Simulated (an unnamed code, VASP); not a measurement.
# One calculation of BAs, two programs

The input POSCAR:

```
BAs
1.0
    3.3073097262      0.0000000000      0.0000000000
   -1.6536548631      2.8642142411      0.0000000000
    0.0000000000      0.0000000000     22.7800000000
B As
1 1
Direct
    0.3333333333      0.6666666667      0.3212957844
    0.6666666667      0.3333333333      0.3207013632
```

Contents of INCAR.step1:

```
SYSTEM = BAs
PREC = Accurate
ENCUT = 460
ISMEAR = 0
SIGMA = 0.04
LREAL = .False.
LASPH = .True.
NELM = 120
LDIPOL = .True.
IDIPOL = 3
DIPOL = 0.5 0.5 0.321
NBANDS = 11
GGA = PE
ALGO = Normal
EDIFF = 1E-5
LWAVE = .True.
LCHARG = .False.
GGA_COMPAT = .False.
NELMDL = -8
```

File INCAR.step2:

```
SYSTEM = BAs
PREC = Accurate
ENCUT = 460
EDIFF = 1E-6
ISMEAR = 0
SIGMA = 0.04
LREAL = .False.
LASPH = .True.
NELM = 120
ALGO = Normal
ISIF = 2
LWAVE = .False.
LCHARG = .False.
LDIPOL = .True.
IDIPOL = 3
DIPOL = 0.5 0.5 0.321
METAGGA = R2SCAN
LMIXTAU = .True.
LUSE_VDW = .True.
IVDW_NL = 2
BPARAM = 11.95
CPARAM = 0.0093
NBANDS = 11
ISTART = 1
GGA_COMPAT = .False.
```

The input KPOINTS:

```
regular mesh
0
Gamma
  12 12 1
  0 0 0
```

Input for the unnamed code:

```yaml
crystal:
  lattice:
    - [3.307309609, 0.0, 0.0]
    - [-1.6536548045, 2.8642141396, 0.0]
    - [0.0, 0.0, 22.78]
  atoms:
    - { symbol: B, position: [0.3333333333, 0.6666666667, 0.3212957504] }
    - { symbol: As, position: [0.6666666667, 0.3333333333, 0.3207013826] }
basis:
  ecutwfc: 500
kpoints:
  mp_grid: { grid: [12, 12, 1] }
hamiltonian:
  xc: r2scan
  dispersion: rvv10
  pseudopotentials: { kind: paw, paw: { folder: soft_1 } }
scf:
  occupations: { method: gaussian, width: 0.04 }
  n_extra_bands: 6
  max_iter: 160
output:
  forces: true
  eigenvalues: true
  write_density: true
  write_potential: true
  elf: true
  volumetric_format: npy
efield:
  axis: 3
  dipole_correction: true
```

Alike in both runs: task single point; functional r2SCAN; dispersion rVV10; k mesh 12 × 12 × 1; occupations gaussian, width 0.04 eV; no spin polarisation.

|  | VASP | unnamed code |
| --- | --- | --- |
| version | VASP 6.6.1 | unnamed code |
| potentials or method | VASP PAW PBE potentials, release 64 (B, As), cutoff 460 eV | scalar-relativistic, plane waves, PAW |
| valence electrons in the cell | 8 | 18 |

The unnamed code gave:

- gap on the k mesh at the Fermi level (eV): 0.93
- least direct gap on the mesh (eV): 0.93
- rms of the force components (eV/Å): 0.009

**Question.** What did VASP give for the same quantities?

**Answer.** gap on the k mesh at the Fermi level (eV): 0.93; least direct gap on the mesh (eV): 0.93; rms of the force components (eV/Å): 0.008.

VASP's potentials were made for PBE, not for r2SCAN. Atom by atom the forces differ by 0.001 eV/Å (rms over components). VASP's potentials hold 8 valence electrons a cell and the unnamed code's 18, so a difference there can come from the potentials and not from the codes. The unnamed code's warnings: xc potential rough in thin density.

Time and hardware:

- unnamed code: 22 s of wall time on 2 threads of an Intel Xeon Platinum 8259CL (Skylake/Cascade Lake), started by `dft run input.yaml --threads 2 --pin off --max-ram 5120MiB --backend cpu --events-out ev --progress --plain --runs-dir out`.

Each time is that of a single run on a host shared with other jobs, which can slow it. A time includes anything else that the run computed. The unnamed code was a development build.
